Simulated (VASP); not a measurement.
Al2Ru: single point with PBEsol

Al2Ru:

```
CELL_PARAMETERS angstrom
0.05292 3.99733 4.29016
2.41165 0.02287 4.29773
2.36293 3.97693 0.04688
ATOMIC_POSITIONS crystal
Al 0.08903 0.42592 0.08601
Al 0.44783 0.06240 0.37025
Al 0.18956 0.81713 0.15464
Al 0.77819 0.16980 0.89295
Ru 0.74018 0.74651 0.76424
Ru 0.50986 0.47072 0.48322
```

* Program: VASP 6.6.1
* Task: single point
* Functional: PBEsol
* Potentials or basis: VASP PAW PBE potentials, release 64 (Al, Ru_pv)
* Cutoff: 520 eV
* k mesh: 4 × 4 × 4
* Occupations: gaussian, width 0.01 eV
* Spin: no spin polarisation
* Dipole correction: no
* Further INCAR settings: ALGO = Normal; EDIFF = 1e-06; NBANDS = 29

```yaml
Pressure: 11.0 GPa
Largest_force: 6.312 eV/Å
Band_gap_on_the_k_mesh: 0.09 eV, indirect (least direct gap 0.90 eV)
```

Forces on the atoms (eV/Å):
```
Al  -0.739 -0.911 -1.467
Al   3.062  2.186 -5.068
Al   1.690 -0.288  0.009
Al  -3.513 -1.472  5.017
Ru  -1.199 -0.371  0.531
Ru   0.699  0.856  0.977
```

Stress tensor (GPa, compression positive):
```
 5.03 -0.84 -7.91
-0.84  6.44 -4.07
-7.91 -4.07 21.48
```

Levels at points of the mesh, in eV from the valence-band top:
```
           k point  band 18  band 19  band 20  band 21  band 22  band 23
(0.00, 0.00, 0.00)    -1.40    -1.06     0.00     1.69     2.09     2.26
(0.50, 0.00, 0.00)    -2.07    -1.14    -0.82     0.37     0.72     1.94
(0.00, 0.50, 0.00)    -2.13    -0.87    -0.80     0.40     0.91     2.09
(0.50, 0.50, 0.00)    -1.52    -1.40    -1.23     1.72     2.30     2.42
(0.00, 0.00, 0.50)    -1.93    -1.21    -0.82     0.09     1.03     1.77
(0.50, 0.00, 0.50)    -2.09    -1.48    -1.21     1.66     1.99     2.66
(0.00, 0.50, 0.50)    -2.43    -1.42    -1.11     0.32     0.44     4.46
(0.50, 0.50, 0.50)    -1.99    -1.49    -0.76     0.50     0.89     1.65
```

Wall time 67 s on 1 thread of AMD EPYC 9R45 96-Core Processor (Zen 5), with other jobs on the host, peak memory 0.24 GiB.

Caveat: the k points lie up to 0.43 Å⁻¹ apart; the PAW data sets were made with another functional, which shifts forces and pressure a little. A k mesh can miss the band edges.
